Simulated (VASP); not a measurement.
A run of VASP 6.6.1:

The input INCAR:

```
SYSTEM = Hf6TaO16
PREC = Accurate ; ENCUT = 520
EDIFF = 1E-6 ; ISMEAR = -1
SIGMA = 0.01 ; LREAL = .False.
LASPH = .True. ; NELM = 120
ALGO = Normal ; ISIF = 2
LWAVE = .False. ; LCHARG = .True.
GGA = PE ; LELF = .True.
LVHAR = .True. ; NELECT = 170.0
NBANDS = 100 ; GGA_COMPAT = .False.
```

Contents of KPOINTS:

```
regular mesh
0
Gamma
  1 1 1
  0 0 0
```

File POSCAR:

```
Hf6TaO16
1.0
    0.0000000000      5.0697034800      5.1017273300
    5.2943205200      0.0000000000      5.1017273300
    5.2943205200      5.0697034800      0.0000000000
Hf Ta O
6 1 16
Direct
    0.2475820505      0.0049297436      0.0409380754
    0.7717018645      0.9884593869      0.4824614939
    0.2182339127      0.0458722687      0.5068511061
    0.7081811775      0.5161455403      0.0108772361
    0.2473174886      0.5025062634      0.4827540659
    0.7665505198      0.9948863811      0.9606702824
    0.7398613802      0.5235072343      0.5179329351
   -0.0209961416      0.2764381786      0.0963918104
    0.5365328502      0.8212197298      0.5520777543
    0.4496114969      0.4797952454      0.6063898092
    0.8994549542      0.9152057966      0.1971718092
    0.0768023227      0.3942361814      0.3933049705
    0.6219241890      0.8862719776      0.8472260562
    0.3614411445      0.6622309291      0.1399061265
    0.8285840078      0.1738260423      0.5838273268
    0.1217895645      0.8630530367      0.4207534995
    0.6871064218      0.3323096849      0.8814316676
    0.4103626332      0.0581069300      0.1653706628
    0.8896282519      0.6058280528      0.6504269661
    0.2310972948      0.1656799846      0.7217187415
    0.7307635051      0.6359574662      0.2180212448
    0.0797250089      0.8370050845      0.8134083225
    0.5497897405      0.2704223969      0.3360218615
```

Potentials or basis: VASP PAW PBE potentials, release 64 (Hf_pv, Ta_pv, O).

Launch:

```sh
$ cat potpaw_PBE.64/Hf_pv/POTCAR potpaw_PBE.64/Ta_pv/POTCAR potpaw_PBE.64/O/POTCAR > POTCAR
$ mpirun -np 1 vasp_gam > vasp.out
```

Hardware: 1 thread of AMD EPYC 7R43 64-Core Processor (Zen 3), on a shared host.

Problem. How long does it take, and how much memory?

Solution. Run time: 67 s on 1 thread of AMD EPYC 7R43 64-Core Processor (Zen 3), on a shared host, peak memory 0.36 GiB. Counts: scf iterations 17, k points 1.
